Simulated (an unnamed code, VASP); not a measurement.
**One calculation of Ca, two programs**

```xyz
1
Lattice="-2.1280 2.1280 2.3520 2.1280 -2.1280 2.3520 2.1280 2.1280 -2.3520" Properties=species:S:1:pos:R:3 pbc="T T T"
Ca    0.0000    0.0000    0.0000
```

Change from the starting cell: strain -0.050 along x and y, +0.050 along z, atoms carried along.

Alike in both runs: task single point; functional r2SCAN; k mesh 16 × 16 × 16; occupations gaussian, width 0.15 eV; no spin polarisation.

```csv
,VASP,unnamed code
version,VASP 6.6.1,unnamed code
potentials or method,"VASP PAW PBE potentials, release 64 (Ca_sv)","scalar-relativistic, plane waves, PAW"
plane-wave cutoff (eV),550,500
valence electrons in the cell,10,10
```

|  | VASP | unnamed code | unnamed code less VASP |
| --- | --- | --- | --- |
| gap on the k mesh at the Fermi level (eV) | none | none | - |
| pressure (GPa) | 0.3 | 0.2 | -0.06 |
| traceless stress, the component that is largest in VASP (GPa) | 0.17 | 0.17 | -0.001 |

VASP's potentials were made for PBE, not for r2SCAN. A gap of «none» marks a metal or a gap that the smearing closes.

Cost of the runs:

- unnamed code: 17 s of wall time on 1 thread of an Arm Neoverse V1, started by `dft run input.yaml --threads 1 --pin off --max-ram 2560MiB --backend cpu --events-out ev --progress --plain --runs-dir out`.

Each run was timed once on a shared host, so it is rough. A time includes anything else that the run computed. The unnamed code was a development build.
